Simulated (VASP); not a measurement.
## MgSe: single point with LDA

The system is MgSe.

```
Mg Se
1.0
     0.00000    2.73628    2.73628
     2.73628    0.00000    2.73628
     2.73628    2.73628    0.00000
Mg Se
1 1
Direct
  0.00000 0.00000 0.00000
  0.50000 0.50000 0.50000
```

| Property | Result |
| --- | --- |
| Program | VASP 6.6.1 |
| Task | single point |
| Functional | LDA |
| Potentials or basis | VASP PAW LDA potentials, release 64 (Mg, Se) |
| Cutoff | 600 eV |
| k mesh | 4 × 4 × 4 |
| Occupations | gaussian, width 0.01 eV |
| Spin | no spin polarisation |
| Dipole correction | no |
| Further INCAR settings | ALGO = Normal; EDIFF = 1e-06; NBANDS = 11 |

```
Pressure               : -2.7 GPa
Band gap on the k mesh : 1.59 eV, indirect (least direct gap 2.30 eV)
```

Levels at points of the mesh, in eV from the valence-band top:
```tsv
k point	band 1	band 2	band 3	band 4	band 5	band 6	band 7	band 8
(0.00, 0.00, 0.00)	-12.90	0.00	0.00	0.00	2.30	7.33	7.33	7.33
(0.50, 0.00, 0.00)	-11.80	-4.95	-0.57	-0.57	3.66	5.95	5.95	8.30
(0.50, 0.50, 0.00)	-11.49	-4.24	-1.78	-1.78	1.59	3.89	11.46	11.84
```

Wall time 11 s on 1 thread of AMD EPYC 7R13 (shared host), peak memory 0.12 GiB.

Caveat: the k points lie up to 0.50 Å⁻¹ apart. A k mesh can miss the band edges.
